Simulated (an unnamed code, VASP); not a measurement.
RuC4 in VASP and in the unnamed code

```
Ru C
1.0
    -3.45461    3.45461    1.23596
     3.45461   -3.45461    1.23596
     3.45461    3.45461   -1.23596
Ru C
1 4
Direct
  0.00000 0.00000 0.00000
  0.78106 0.78106 0.56212
  0.21894 0.21894 0.43788
  0.21894 0.78106 0.00000
  0.78106 0.21894 0.00000
```

Change from the starting cell: species swapped into the TiAu4 type (I4/m, No. 87).

Alike in both runs: functional PBE; k mesh 16 × 16 × 16; occupations gaussian, width 0.1 eV; no spin polarisation.

The unnamed code relaxed the structure, and its values are those at the end. VASP's run is a single point on that final structure, the one shown.

```csv
,VASP,unnamed code
version,VASP 6.6.1,unnamed code
potentials or method,"VASP PAW PBE potentials, release 64 (Ru_pv, C)","scalar-relativistic, plane waves, PAW"
plane-wave cutoff (eV),520,420
valence electrons in the cell,30,32
```

|  | VASP | unnamed code | unnamed code less VASP |
| --- | --- | --- | --- |
| gap on the k mesh at the Fermi level (eV) | none | none | - |
| pressure (GPa) | 0.2 | 0.0 | -0.16 |
| rms of the force components (eV/Å) | 0.013 | 0.000 | -0.0135 |

A gap of «none» marks a metal or a gap that the smearing closes. VASP's potentials hold 30 valence electrons a cell and the unnamed code's 32, so a difference there can come from the potentials and not from the codes.

Time and hardware:

|  | VASP | unnamed code |
| --- | --- | --- |
| wall time | not given | 6.2 min |
| run on | 1 core | 1 thread |
| processor | Intel Xeon Platinum 8375C (Ice Lake) | Intel Xeon at 2.5 GHz (Skylake/Cascade Lake) |
| launch command | `mpirun -np 1 vasp_std > vasp.out` | `dft run input.yaml --threads 1 --pin off --max-ram 2560MiB --backend cpu --events-out ev --progress --plain --runs-dir out` |

Each time is that of a single run on a shared host, so it is rough. The unnamed code's time covers its whole relaxation, of 8 steps. The unnamed code was a development build.
